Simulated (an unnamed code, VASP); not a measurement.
**SbAsN2 in VASP and in the unnamed code**

INCAR

```
  PREC = Accurate
  ENCUT = 520
  EDIFF = 1E-7
  ISMEAR = 0
  SIGMA = 0.1
  LREAL = False
  LASPH = True
  NELM = 100
  ALGO = Normal
  ISIF = 2
  LWAVE = False
  LCHARG = True
  GGA = PE
  LELF = True
  LVHAR = True
  NBANDS = 18
```

File KPOINTS:

```
Automatic mesh
0
Gamma
  4 4 4
```

The input POSCAR:

```
SbAsN2
1.0
    4.2134712200      0.0000000000      0.0000000000
    0.0000000000      4.2134712200      0.0000000000
    0.0000000000      0.0000000000      5.1675572600
Sb As N
1 1 2
Direct
    0.0000000000      0.0000000000      0.3854565100
    0.5000000000      0.5000000000      0.9118700400
    0.5000000000      0.5000000000      0.2315810700
    0.5000000000      0.5000000000      0.5921882700
```

Input for the unnamed code:

```yaml
crystal:
  lattice:
    - [4.21347122, 0.0, 0.0]
    - [0.0, 4.21347122, 0.0]
    - [0.0, 0.0, 5.16755726]
  atoms:
    - { symbol: Sb, position: [0.0, 0.0, 0.38545651] }
    - { symbol: As, position: [0.5, 0.5, 0.91187004] }
    - { symbol: "N", position: [0.5, 0.5, 0.23158107] }
    - { symbol: "N", position: [0.5, 0.5, 0.59218827] }
basis:
  ecutwfc: 420
kpoints:
  mp_grid: { grid: [4, 4, 4] }
hamiltonian:
  xc: pbe
scf:
  occupations: { method: gaussian, width: 0.1 }
  lower_state_search: "off"
output:
  forces: true
  stress: true
  eigenvalues: true
```

Alike in both runs: task single point; functional PBE; k mesh 4 × 4 × 4; occupations gaussian, width 0.1 eV; no spin polarisation.

|  | VASP | unnamed code |
| --- | --- | --- |
| version | VASP 6.6.1 | unnamed code |
| potentials or method | VASP PAW PBE potentials, release 64 (Sb, As, N) | scalar-relativistic, plane waves, PAW |
| plane-wave cutoff (eV) | 520 | 420 |
| valence electrons in the cell | 20 | 40 |

VASP gave:

| Quantity | Value |
| --- | --- |
| gap on the k mesh at the Fermi level (eV) | none |
| pressure (GPa) | 6.2 |
| traceless stress, the component that is largest in VASP (GPa) | 25.59 |
| rms of the force components (eV/Å) | 0.489 |

Which values does the unnamed code return?

gap on the k mesh at the Fermi level (eV): none; pressure (GPa): 5.5; traceless stress, the component that is largest in VASP (GPa): 24.08; rms of the force components (eV/Å): 0.330.

Atom by atom the forces differ by 0.241 eV/Å (rms over components). A gap of «none» marks a metal or a gap that the smearing closes. VASP's potentials hold 20 valence electrons a cell and the unnamed code's 40, so a difference there can come from the potentials and not from the codes.

The k mesh is coarse, so the values compare programs but aren't converged. Neither program's run includes spin-orbit coupling.

Time and hardware:

- unnamed code: 4.6 s of wall time on 1 thread of an Intel Xeon at 2.7 GHz, started by `dft run input.yaml --threads 1 --pin off --max-ram 2560MiB --backend cpu --events-out ev --progress --plain --runs-dir out`.

Each time is that of a single run on a shared host, so it is rough. A run may also have computed things that aren't shown. The unnamed code was a development build. These times show the scale of the cost.
